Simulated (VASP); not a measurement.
# Zr2N (P4_2/mnm) in VASP: further runs

Runs on Zr2N. Level: LDA. Tasks: vibrations by perturbation theory.

Everything below comes from runs of VASP 6.6.1. Logs are shortened: lines on timing, memory, paths and dates and some standing lists are left out, and cuts for length are marked.

## Step 1: The cell of the first run

The structure is tetragonal, space group P4_2/mnm (No. 136). Conventional cell: a = 5.332 Å, b = 5.332 Å, c = 3.252 Å, α = 90.00°, β = 90.00°, γ = 90.00°. Within 2.9 Å of Zr (site symmetry m2m) lie 3 N at 2.23 to 2.24 Å. N (site symmetry mmm) has 6 Zr at 2.23 to 2.24 Å within 2.9 Å.

## Step 2: Vibrations by perturbation theory, LDA

Contents of INCAR:

```
ALGO     = Normal         # electronic algorithm
EDIFF    = 1E-8           # SCF threshold, eV
ENCUT    = 520            # plane-wave cutoff, eV
GGA      = CA             # functional
IBRION   = 8              # ionic algorithm
ISIF     = 2              # what is computed and relaxed
ISMEAR   = -1             # smearing method
KPAR     = 4            
LASPH    = True           # aspherical terms in the spheres
LCHARG   = True           # write CHGCAR
LREAL    = False          # projectors in reciprocal space
LWAVE    = False          # write WAVECAR
NBANDS   = 38             # bands
NELM     = 60             # most SCF steps
NSW      = 1              # ionic steps
PREC     = Accurate       # precision mode
SIGMA    = 0.15           # smearing width, eV
```

Contents of KPOINTS:

```
k-points
0
Gamma
  8 8 12
```

Contents of POSCAR:

```
Zr2N
1.0
    5.3319233251      0.0000000000      0.0000000000
    0.0000000000      5.3319233251      0.0000000000
    0.0000000000      0.0000000000      3.2515045005
Zr N
4 2
Direct
    0.2957569113      0.2957569113      0.0000000000
    0.7042430887      0.7042430887      0.0000000000
    0.7957569113      0.2042430887      0.5000000000
    0.2042430887      0.7957569113      0.5000000000
    0.0000000000      0.0000000000      0.0000000000
    0.5000000000      0.5000000000      0.5000000000
```

Potentials or basis: VASP PAW LDA potentials, release 64 (Zr_sv, N).

On the command line:

```
$ cat potpaw_LDA.64/Zr_sv/POTCAR potpaw_LDA.64/N/POTCAR > POTCAR
$ mpirun -np 4 vasp_std > vasp.out
```

OUTCAR:

```text
EDIFF = 1E-8
   ENCUT = 520
   GGA = CA
   IBRION = 8
   ISIF = 2
   ISMEAR = -1
   LASPH = True
   LREAL = False
   NELM = 60
   NSW = 1
   PREC = Accurate

 ion  position               nearest neighbor table
   1  0.296  0.296  0.000-   5 2.23   6 2.24   6 2.24   2 3.08   4 3.16   3 3.16   4 3.16   3 3.16
                             4 3.16   4 3.16   3 3.16   3 3.16   2 3.83   2 3.83
   2  0.704  0.704  0.000-   5 2.23   6 2.24   6 2.24   1 3.08   4 3.16   3 3.16   4 3.16   3 3.16
                             3 3.16   3 3.16   4 3.16   4 3.16   1 3.83   1 3.83
   3  0.796  0.204  0.500-   6 2.23   5 2.24   5 2.24   4 3.08   1 3.16   1 3.16   2 3.16   2 3.16
                             2 3.16   2 3.16   1 3.16   1 3.16   4 3.83   4 3.83
   4  0.204  0.796  0.500-   6 2.23   5 2.24   5 2.24   3 3.08   1 3.16   1 3.16   2 3.16   2 3.16
                             1 3.16   1 3.16   2 3.16   2 3.16   3 3.83   3 3.83
   5  0.000  0.000  0.000-   1 2.23   2 2.23   3 2.24   4 2.24   3 2.24   4 2.24
   6  0.500  0.500  0.500-   3 2.23   4 2.23   1 2.24   2 2.24   1 2.24   2 2.24

  LATTYP: Found a simple tetragonal cell.
 ALAT       =     5.3319233251
 C/A-ratio  =     0.6098183155

  Lattice vectors:

 A1 = (   5.3319233251,   0.0000000000,   0.0000000000)
 A2 = (   0.0000000000,   5.3319233251,   0.0000000000)
 A3 = (   0.0000000000,   0.0000000000,   3.2515045005)

Analysis of symmetry for initial positions (statically):
=====================================================================
 Subroutine PRICEL returns:
 Original cell was already a primitive cell.

 Routine SETGRP: Setting up the symmetry group for a
 simple tetragonal supercell.

 Subroutine GETGRP returns: Found 16 space group operations
 (whereof  8 operations were pure point group operations)
 out of a pool of 16 trial point group operations.

The static configuration has the point symmetry D_2h.
 The point group associated with its full space group is D_4h.

Analysis of symmetry for dynamics (positions and initial velocities):
=====================================================================
 Subroutine PRICEL returns:
 Original cell was already a primitive cell.

 Routine SETGRP: Setting up the symmetry group for a
 simple tetragonal supercell.

 Subroutine GETGRP returns: Found 16 space group operations
 (whereof  8 operations were pure point group operations)
 out of a pool of 16 trial point group operations.

The dynamic configuration has the point symmetry D_2h.
 The point group associated with its full space group is D_4h.

 Subroutine INISYM returns: Found 16 space group operations
 (whereof  8 operations are pure point group operations),
 and found     1 'primitive' translations

----------------------------------------------------------------------------------------

                                     Primitive cell
[... 1163 lines left out ...]
      1.57695      1.57695      0.00000        -0.006119     -0.006119      0.000000
      3.75497      3.75497      0.00000         0.006119      0.006119     -0.000000
      4.24291      1.08901      1.62575        -0.006119      0.006119     -0.000000
      1.08901      4.24291      1.62575         0.006119     -0.006119      0.000000
      0.00000      0.00000      0.00000         0.000000      0.000000      0.000000
      2.66596      2.66596      1.62575         0.000000      0.000000      0.000000
 -----------------------------------------------------------------------------------
    total drift:                                0.000000     -0.000000     -0.000000

  FREE ENERGIE OF THE ION-ELECTRON SYSTEM (eV)
  ---------------------------------------------------
  free  energy   TOTEN  =       -64.0367904020 eV

  energy  without entropy=      -63.8051132957  energy(sigma->0) =      -63.92095185

[... ionic steps 2 to 15 ...]

--------------------------------------- Ionic step       16  -------------------------------------------

------------------------ aborting loop because EDIFF is reached ----------------------------------------

[... ionic steps 17 to 17 ...]

--------------------------------------- Ionic step       18  -------------------------------------------

 Free energy of the ion-electron system (eV)
  ---------------------------------------------------
  ---------------------------------------------------
  free energy    TOTEN  =        -0.23052010 eV

  energy without entropy =       -0.23052010

------------------------ aborting loop because EDIFF is reached ----------------------------------------

 INTERNAL STRAIN TENSOR  FOR ION    5  DIRECTION 3   (eV/Angst):
 -----------------------------------------------------------------------------
    -0.00806  0.02130  0.00000
     0.02130 -0.00806  0.00000
     0.00000  0.00000  0.02779

 INTERNAL STRAIN TENSOR FOR ION    6 for displacements in x,y,z  (eV/Angst):
          X           Y           Z          XY          YZ          ZX
  --------------------------------------------------------------------------------
  x     0.00000     0.00000     0.00000     0.00000     0.00000     0.00000
  y     0.00000     0.00000     0.00000     0.00000     0.00000     0.00000
  z     0.00000     0.00000     0.00000     0.00000     0.00000     0.00000

 SECOND DERIVATIVES (NOT SYMMETRIZED)
 ------------------------------------
               1X          1Y          1Z          2X          2Y          2Z          3X          3Y          3Z          4X          4Y          4Z          5X          5Y          5Z          6X          6Y          6Z
  1X   -13.149968   -5.113011    0.000000    1.292955    2.106377    0.000000    6.191487   -0.014875    0.000000   -0.328411    0.024066    0.000000    3.837931    1.910121    0.000000    2.156006    1.087322    0.000000
  1Y    -5.113011  -13.149968    0.000000    2.106377    1.292955    0.000000    0.024066   -0.328411    0.000000   -0.014875    6.191487    0.000000    1.910121    3.837931    0.000000    1.087322    2.156006    0.000000
  1Z     0.000000    0.000000  -11.576292    0.000000    0.000000   -0.858456    0.000000    0.000000    2.458330    0.000000    0.000000    2.458330    0.000000    0.000000    1.658549    0.000000    0.000000    5.859540
  2X     1.292955    2.106377    0.000000  -13.149968   -5.113011    0.000000   -0.328411    0.024066    0.000000    6.191487   -0.014875    0.000000    3.837931    1.910121    0.000000    2.156006    1.087322    0.000000
  2Y     2.106377    1.292955    0.000000   -5.113011  -13.149968    0.000000   -0.014875    6.191487    0.000000    0.024066   -0.328411    0.000000    1.910121    3.837931    0.000000    1.087322    2.156006    0.000000
  2Z     0.000000    0.000000   -0.858456    0.000000    0.000000  -11.576292    0.000000    0.000000    2.458330    0.000000    0.000000    2.458330    0.000000    0.000000    1.658549    0.000000    0.000000    5.859540
  3X     6.191487    0.014875    0.000000   -0.328411   -0.024066    0.000000  -13.149968    5.113011    0.000000    1.292955   -2.106377    0.000000    2.156006   -1.087322    0.000000    3.837931   -1.910121    0.000000
  3Y    -0.024066   -0.328411    0.000000    0.014875    6.191487    0.000000    5.113011  -13.149968    0.000000   -2.106377    1.292955    0.000000   -1.087322    2.156006    0.000000   -1.910121    3.837931    0.000000
  3Z     0.000000    0.000000    2.458330    0.000000    0.000000    2.458330    0.000000    0.000000  -11.576292    0.000000    0.000000   -0.858456    0.000000    0.000000    5.859540    0.000000    0.000000    1.658549
  4X    -0.328411   -0.024066    0.000000    6.191487    0.014875    0.000000    1.292955   -2.106377    0.000000  -13.149968    5.113011    0.000000    2.156006   -1.087322    0.000000    3.837931   -1.910121    0.000000
  4Y     0.014875    6.191487    0.000000   -0.024066   -0.328411    0.000000   -2.106377    1.292955    0.000000    5.113011  -13.149968    0.000000   -1.087322    2.156006    0.000000   -1.910121    3.837931    0.000000
  4Z     0.000000    0.000000    2.458330    0.000000    0.000000    2.458330    0.000000    0.000000   -0.858456    0.000000    0.000000  -11.576292    0.000000    0.000000    5.859540    0.000000    0.000000    1.658549
  5X     3.839509    1.909986    0.000000    3.839509    1.909986    0.000000    2.152307   -1.080747    0.000000    2.152307   -1.080747    0.000000  -12.950481   -1.660366    0.000000    0.966849    0.001887    0.000000
  5Y     1.909986    3.839509    0.000000    1.909986    3.839509    0.000000   -1.080747    2.152307    0.000000   -1.080747    2.152307    0.000000   -1.660366  -12.950481    0.000000    0.001887    0.966849    0.000000
  5Z     0.000000    0.000000    1.665245    0.000000    0.000000    1.665245    0.000000    0.000000    5.862517    0.000000    0.000000    5.862517    0.000000    0.000000  -14.694182    0.000000    0.000000   -0.361344
  6X     2.152307    1.080747    0.000000    2.152307    1.080747    0.000000    3.839509   -1.909986    0.000000    3.839509   -1.909986    0.000000    0.966849   -0.001887    0.000000  -12.950481    1.660366    0.000000
  6Y     1.080747    2.152307    0.000000    1.080747    2.152307    0.000000   -1.909986    3.839509    0.000000   -1.909986    3.839509    0.000000   -0.001887    0.966849    0.000000    1.660366  -12.950481    0.000000
  6Z     0.000000    0.000000    5.862517    0.000000    0.000000    5.862517    0.000000    0.000000    1.665245    0.000000    0.000000    1.665245    0.000000    0.000000   -0.361344    0.000000    0.000000  -14.694182

 Eigenvectors and eigenvalues of the dynamical matrix
 ----------------------------------------------------

   1 f  =   16.821109 THz   105.690148 2PiTHz  561.091815 cm-1    69.566488 meV
             X         Y         Z           dx          dy          dz
      1.576953  1.576953  0.000000    -0.000000    0.000000   -0.133403
      3.754970  3.754970  0.000000    -0.000000    0.000000   -0.133403
      4.242915  1.089008  1.625752    -0.000000    0.000000   -0.133403
      1.089008  4.242915  1.625752    -0.000000    0.000000   -0.133403
      0.000000  0.000000  0.000000    -0.000000    0.000000    0.681474
      2.665962  2.665962  1.625752     0.000000   -0.000000    0.681474
[... 145 lines left out ...]
  18 f/i=    0.005726 THz     0.035977 2PiTHz    0.190994 cm-1     0.023680 meV
             X         Y         Z           dx          dy          dz
      1.576953  1.576953  0.000000     0.271698   -0.398388   -0.000000
      3.754970  3.754970  0.000000     0.271698   -0.398388   -0.000000
      4.242915  1.089008  1.625752     0.271060   -0.397953   -0.000000
      1.089008  4.242915  1.625752     0.271060   -0.397953   -0.000000
      0.000000  0.000000  0.000000     0.106426   -0.156054   -0.000000
      2.665962  2.665962  1.625752     0.106183   -0.155888   -0.000000

--------------------------------------------------------------------------------------------------------

 ELASTIC MODULI CONTR FROM IONIC RELAXATION (kBar)
 Direction    XX          YY          ZZ          XY          YZ          ZX
 --------------------------------------------------------------------------------
 XX        -759.6512    689.8653    -17.9752     -0.0000      0.0000     -0.0000
 YY         689.8653   -759.6512    -17.9752      0.0000     -0.0000      0.0000
 ZZ         -17.9752    -17.9752     -9.2599     -0.0000      0.0000     -0.0000
 XY          -0.0000      0.0000     -0.0000    -22.9911     -0.0000     -0.0000
 YZ           0.0000     -0.0000      0.0000     -0.0000    -61.9983     -0.0000
 ZX          -0.0000      0.0000     -0.0000     -0.0000     -0.0000    -57.9915
 --------------------------------------------------------------------------------
```

Wall time 26 min (4 MPI ranks of Intel Xeon 6975P-C (Granite Rapids), shared host); peak memory 1.4 GiB.

What came out:

| Item | Value |
| --- | --- |
| Highest phonon frequency at Γ | 561 cm⁻¹ |

Phonon frequencies in cm⁻¹ (negative: imaginary):
```csv
q point,frequencies
"(0.000, 0.000, 0.000)",0 0 0 47 179 179 202 207 212 216 216 290 476 476 536 548 548 561
```

## Step 3: Vibrations by perturbation theory, LDA (15.71 Å³/atom)

This run uses another cell than the first one, of 15.71 Å³/atom.

Contents of INCAR:

```
PREC = Accurate
ENCUT = 520
EDIFF = 1E-8
ISMEAR = -1
SIGMA = 0.15
LREAL = F
LASPH = T
NELM = 80
ALGO = Normal
ISIF = 2
LWAVE = F
LCHARG = T
NBANDS = 38
IBRION = 8
NSW = 1
KPAR = 4
```

Contents of KPOINTS:

```
Automatic mesh
0
Gamma
  8 8 12
```

Contents of POSCAR:

```
Zr2N
1.0
    5.3687160692      0.0000000000      0.0000000000
    0.0000000000      5.3687160692      0.0000000000
    0.0000000000      0.0000000000      3.2712327792
Zr N
4 2
Direct
    0.2961873095      0.2961873095      0.0000000000
    0.7038126905      0.7038126905      0.0000000000
    0.7961873095      0.2038126905      0.5000000000
    0.2038126905      0.7961873095      0.5000000000
    0.0000000000      0.0000000000      0.0000000000
    0.5000000000      0.5000000000      0.5000000000
```

Potentials or basis: VASP PAW LDA potentials, release 64 (Zr_sv, N).

On the command line:

```
$ cat potpaw_LDA.64/Zr_sv/POTCAR potpaw_LDA.64/N/POTCAR > POTCAR
$ mpirun -np 4 vasp_std > vasp.out
```

OUTCAR:

```text
PREC = Accurate
   ENCUT = 520
   EDIFF = 1E-8
   ISMEAR = -1
   LREAL = F
   LASPH = T
   NELM = 80
   ISIF = 2
   IBRION = 8
   NSW = 1

 ion  position               nearest neighbor table
   1  0.296  0.296  0.000-   5 2.25   6 2.25   6 2.25   2 3.09   4 3.18   3 3.18   4 3.18   3 3.18
                             4 3.18   4 3.18   3 3.18   3 3.18   2 3.86   2 3.86
   2  0.704  0.704  0.000-   5 2.25   6 2.25   6 2.25   1 3.09   4 3.18   3 3.18   4 3.18   3 3.18
                             3 3.18   3 3.18   4 3.18   4 3.18   1 3.86   1 3.86
   3  0.796  0.204  0.500-   6 2.25   5 2.25   5 2.25   4 3.09   1 3.18   1 3.18   2 3.18   2 3.18
                             2 3.18   2 3.18   1 3.18   1 3.18   4 3.86   4 3.86
   4  0.204  0.796  0.500-   6 2.25   5 2.25   5 2.25   3 3.09   1 3.18   1 3.18   2 3.18   2 3.18
                             1 3.18   1 3.18   2 3.18   2 3.18   3 3.86   3 3.86
   5  0.000  0.000  0.000-   1 2.25   2 2.25   3 2.25   4 2.25   3 2.25   4 2.25
   6  0.500  0.500  0.500-   3 2.25   4 2.25   1 2.25   2 2.25   1 2.25   2 2.25

  LATTYP: Found a simple tetragonal cell.
 ALAT       =     5.3687160692
[... 1272 lines left out ...]
  5Z     0.000000    0.000000    1.651030    0.000000    0.000000    1.651030    0.000000    0.000000    5.415010    0.000000    0.000000    5.415010    0.000000    0.000000  -13.821186    0.000000    0.000000   -0.310893
  6X     2.009625    0.888846    0.000000    2.009625    0.888846    0.000000    3.546587   -1.606051    0.000000    3.546587   -1.606051    0.000000    0.919947   -0.001724    0.000000  -12.032371    1.436133    0.000000
  6Y     0.888846    2.009625    0.000000    0.888846    2.009625    0.000000   -1.606051    3.546587    0.000000   -1.606051    3.546587    0.000000   -0.001724    0.919947    0.000000    1.436133  -12.032371    0.000000
  6Z     0.000000    0.000000    5.415010    0.000000    0.000000    5.415010    0.000000    0.000000    1.651030    0.000000    0.000000    1.651030    0.000000    0.000000   -0.310893    0.000000    0.000000  -13.821186

 Eigenvectors and eigenvalues of the dynamical matrix
 ----------------------------------------------------

   1 f  =   16.297313 THz   102.399035 2PiTHz  543.619831 cm-1    67.400239 meV
             X         Y         Z           dx          dy          dz
      1.590146  1.590146  0.000000    -0.000000   -0.000000   -0.133428
      3.778571  3.778571  0.000000    -0.000000   -0.000000   -0.133428
      4.274504  1.094212  1.635616    -0.000000    0.000000   -0.133428
      1.094212  4.274504  1.635616    -0.000000    0.000000   -0.133428
      0.000000  0.000000  0.000000    -0.000000   -0.000000    0.681464
      2.684358  2.684358  1.635616     0.000000    0.000000    0.681464
[... 145 lines left out ...]
  18 f/i=    0.006946 THz     0.043644 2PiTHz    0.231701 cm-1     0.028727 meV
             X         Y         Z           dx          dy          dz
      1.590146  1.590146  0.000000     0.050125   -0.479341    0.000000
      3.778571  3.778571  0.000000     0.050125   -0.479341    0.000000
      4.274504  1.094212  1.635616     0.049257   -0.479252    0.000000
      1.094212  4.274504  1.635616     0.049257   -0.479252    0.000000
      0.000000  0.000000  0.000000     0.019688   -0.187726    0.000000
      2.684358  2.684358  1.635616     0.019232   -0.187679    0.000000

--------------------------------------------------------------------------------------------------------

 ELASTIC MODULI CONTR FROM IONIC RELAXATION (kBar)
 Direction    XX          YY          ZZ          XY          YZ          ZX
 --------------------------------------------------------------------------------
 XX        -624.3939    527.8416    -11.8206      0.0000     -0.0000      0.0000
 YY         527.8416   -624.3939    -11.8206     -0.0000      0.0000     -0.0000
 ZZ         -11.8206    -11.8206     -2.8943     -0.0000      0.0000     -0.0000
 XY           0.0000     -0.0000     -0.0000    -16.6329      0.0000      0.0000
 YZ          -0.0000      0.0000      0.0000      0.0000    -44.7803     -0.0000
 ZX           0.0000     -0.0000     -0.0000      0.0000     -0.0000    -41.3579
 --------------------------------------------------------------------------------
```

stdout:

```text
POSCAR found type information on POSCAR ZrN
 POSCAR found :  2 types and       6 ions
 scaLAPACK will be used
 LDA part: xc-table for (Slater(with rela. corr.)+CA(PZ))
 , standard interpolation
 POSCAR, INCAR and KPOINTS ok, starting setup
 FFT: planning ... GRIDC
 FFT: planning ... GRID_SOFT
 FFT: planning ... GRID
 WAVECAR not read
 entering main loop
 Linear response reoptimize wavefunctions to high precision
 Linear response DOF=           4
 Linear response progress:
 first order change of Fermi-energy  -0.18387E-02
 force on displaced ion       1 direction 1 : -12.245  -4.560   0.000
 Linear response progress:
 first order change of Fermi-energy   0.74061E-04
 force on displaced ion       1 direction 3 :   0.007   0.007 -10.903
 Linear response progress:
 first order change of Fermi-energy  -0.19320E-04
 force on displaced ion       5 direction 1 : -12.032  -1.436   0.000
 Linear response progress:
 first order change of Fermi-energy  -0.16276E-03
 force on displaced ion       5 direction 3 :  -0.000   0.000 -13.821
 Linear response finished
```

It took 30 min on 4 MPI ranks of Intel Xeon 6975P-C (Granite Rapids), shared host; peak memory 1.4 GiB.

Results:

- Highest phonon frequency at Γ: 544 cm⁻¹

Phonon frequencies in cm⁻¹ (negative: imaginary):
| q point | frequencies |
| --- | --- |
| (0.000, 0.000, 0.000) | 0 0 0 51 173 173 196 204 204 210 210 280 461 461 519 526 526 544 |

Caveat: the cell stands under pressure or tension, which shifts response properties.
